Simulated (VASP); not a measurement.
Set up this calculation in VASP 6.6.1, as the native input.

| Item | Value |
| --- | --- |
| Task | single point |
| Functional | PBE |
| Potentials or basis | VASP PAW PBE potentials, release 64 (C, Se) |
| Cutoff | 520 eV |
| k mesh | 2 × 2 × 1 |
| Occupations | fermi-dirac, width 0.05 eV |
| Spin | no spin polarisation |
| Dipole correction | no |
| Further INCAR settings | LREAL = Auto; ALGO = Normal; EDIFF = 1e-06; NBANDS = 54 |

The structure of C18Se lies in POSCAR:

```
C18Se
1.0
    7.3980000000      0.0000000000      0.0000000000
   -3.6990000000      6.4068560000      0.0000000000
    0.0000000000      0.0000000000     13.0000000000
C Se
18 1
Direct
   -0.0048492690     -0.0039094058      0.0698282308
    0.2168552856      0.1069065701      0.0722810000
   -0.0052181595      0.3279716291      0.0761313077
    0.2168084699      0.4402973939      0.0731417692
   -0.0052575893      0.6638870922      0.0751310000
    0.2168744081      0.7736320279      0.0726272308
    0.3270446873     -0.0056700197      0.0728686923
    0.5485517298      0.1026857791      0.0775016923
    0.3270344962      0.3297678300      0.0730751538
    0.5485698794      0.4429759308      0.0771758462
    0.3279250095      0.6624188213      0.0730060000
    0.5490236788      0.7730827726      0.0702894615
    0.6601588525     -0.0049050580      0.0718117692
    0.8841566054      0.1077392718      0.0717560000
    0.6586674471      0.3278963972      0.0925657692
    0.8855860030      0.4414207218      0.0857979231
    0.6601905726      0.6620891745      0.0710203077
    0.8842133375      0.7735672536      0.0707299231
    0.6971906240      0.3519695152      0.2545111538
```

The input as run:

INCAR

```
SYSTEM = C18Se
PREC     = Accurate       ! precision mode
ENCUT    = 520            ! plane-wave cutoff, eV
EDIFF    = 1E-6           ! SCF threshold, eV
ISMEAR   = -1             ! smearing method
SIGMA    = 0.05           ! smearing width, eV
LREAL    = Auto         
LASPH    = .True.         ! aspherical terms in the spheres
NELM     = 100            ! most SCF steps
ALGO     = Normal         ! electronic algorithm
ISIF     = 2              ! what is computed and relaxed
LWAVE    = .False.        ! write WAVECAR
LCHARG   = .False.        ! write CHGCAR
GGA      = PE             ! functional
NBANDS   = 54             ! bands
```

KPOINTS

```
regular mesh
0
Gamma
  2 2 1
  0 0 0
```

Potentials or basis: VASP PAW PBE potentials, release 64 (C, Se).

The run is started by

```sh
$ cat potpaw_PBE.64/C/POTCAR potpaw_PBE.64/Se/POTCAR > POTCAR
$ mpirun -np 1 vasp_std > vasp.out
```

It gave:

| Property | Result |
| --- | --- |
| Largest force | 0.224 eV/Å |
| Band gap on the k mesh | 0.17 eV |

Caveat: the k points lie up to 0.49 Å⁻¹ apart; there is no dipole correction, which matters where the two faces differ.

Wall time 7.3 min on 1 thread of Intel(R) Xeon(R) Platinum 8375C CPU @ 2.90GHz (Ice Lake), on a shared host, peak memory 0.62 GiB.
